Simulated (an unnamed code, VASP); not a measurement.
**One calculation of SiNi2, two programs**

```
Si Ni
1.0
     3.87079    0.00000    0.00000
    -1.93540    3.35221    0.00000
     0.00000    0.00000    4.91675
Si Ni
2 4
Direct
  0.33333 0.66667 0.75000
  0.66667 0.33333 0.25000
  0.00000 0.00000 0.00000
  0.00000 0.00000 0.50000
  0.33333 0.66667 0.25000
  0.66667 0.33333 0.75000
```

Alike in both runs: functional PBE; dispersion D3(BJ); k mesh 12 × 12 × 8; occupations gaussian, width 0.1 eV; no spin polarisation.

The unnamed code relaxed the structure, and its values are those at the end. VASP's run is a single point on that final structure, the one shown.

|  | VASP | unnamed code |
| --- | --- | --- |
| version | VASP 6.6.1 | unnamed code |
| potentials or method | VASP PAW PBE potentials, release 64 (Si, Ni) | scalar-relativistic, plane waves, PAW |
| plane-wave cutoff (eV) | 600 | 420 |
| valence electrons in the cell | 48 | 80 |

|  | VASP | unnamed code | unnamed code less VASP |
| --- | --- | --- | --- |
| gap on the k mesh at the Fermi level (eV) | none | none | - |
| pressure (GPa) | -0.1 | 0.0 | +0.11 |

A gap of «none» marks a metal or a gap that the smearing closes. VASP's potentials hold 48 valence electrons a cell and the unnamed code's 80, so a difference there can come from the potentials and not from the codes.

How long it took:

|  | unnamed code | VASP |
| --- | --- | --- |
| wall time | 162 s | not given |
| run on | 1 thread | 1 core |
| processor | Intel Xeon at 2.7 GHz | virtual AMD Turin |
| launch command | `dft run input.yaml --threads 1 --pin off --max-ram 2560MiB --backend cpu --events-out ev --progress --plain --runs-dir out` | `mpirun -np 1 vasp_std > vasp.out` |

Each time is that of a single run on a shared host, so it is rough. The unnamed code's time covers its whole relaxation, of 5 steps. The unnamed code was a development build.
